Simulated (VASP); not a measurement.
Set up this calculation in VASP 6.6.1, as the native input.

```
Task                   : single point
Functional             : PBE
Dispersion             : D3(BJ)
Potentials or basis    : VASP PAW PBE potentials, release 64 (Pt)
Cutoff                 : 520 eV
k mesh                 : 4 × 4 × 1
Occupations            : gaussian, width 0.1 eV
Spin                   : no spin polarisation
Dipole correction      : yes
Further INCAR settings : ALGO = Normal; EDIFF = 1e-06; NBANDS = 72
```

The structure of Pt lies in POSCAR:

```
Pt
1.0
    5.5557316926      0.0000000000      0.0000000000
   -2.7778658463      4.8114047824      0.0000000000
    0.0000000000      0.0000000000     20.5362359316
Pt
12
Direct
    0.3333333333      0.1666666667      0.3895553220
    0.3333333333      0.6666666667      0.3895553220
    0.8333333333      0.1666666667      0.3895553220
    0.8333333333      0.6666666667      0.3895553220
    0.6666666667      0.3333333333      0.5015753357
    0.6666666667      0.8333333333      0.5015753357
    0.1666666667      0.3333333333      0.5015753357
    0.1666666667      0.8333333333      0.5015753357
    0.0000000000      0.5000000000      0.6135707330
    0.0000000000      0.0000000000      0.6135707330
    0.5000000000      0.5000000000      0.6135707330
    0.5000000000      0.0000000000      0.6135707330
```

The input as run:

INCAR

```
  PREC = Accurate
  ENCUT = 520
  EDIFF = 1E-6
  ISMEAR = 0
  SIGMA = 0.1
  LREAL = False
  LASPH = True
  NELM = 100
  ALGO = Normal
  ISIF = 2
  LWAVE = False
  LCHARG = False
  LDIPOL = True
  IDIPOL = 3
  DIPOL = 0.5 0.5 0.502
  GGA = PE
  IVDW = 12
  NBANDS = 72
```

KPOINTS

```
regular mesh
0
Gamma
  4 4 1
```

Potentials or basis: VASP PAW PBE potentials, release 64 (Pt).

The run is started by

```sh
$ cat potpaw_PBE.64/Pt/POTCAR > POTCAR
$ mpirun -np 1 vasp_std > vasp.out
```

It gave:

- Largest force: 0.015 eV/Å
- Band gap on the k mesh: zero (bands 60 and 61 overlap by 0.65 eV)
- Dispersion energy per atom: -0.511 eV

Caveat: spin-orbit coupling is left out, which moves the levels of the heavy elements.

Run time: 3.5 min on 1 thread of Intel(R) Xeon(R) 6975P-C (Granite Rapids) (shared host), peak memory 0.63 GiB.
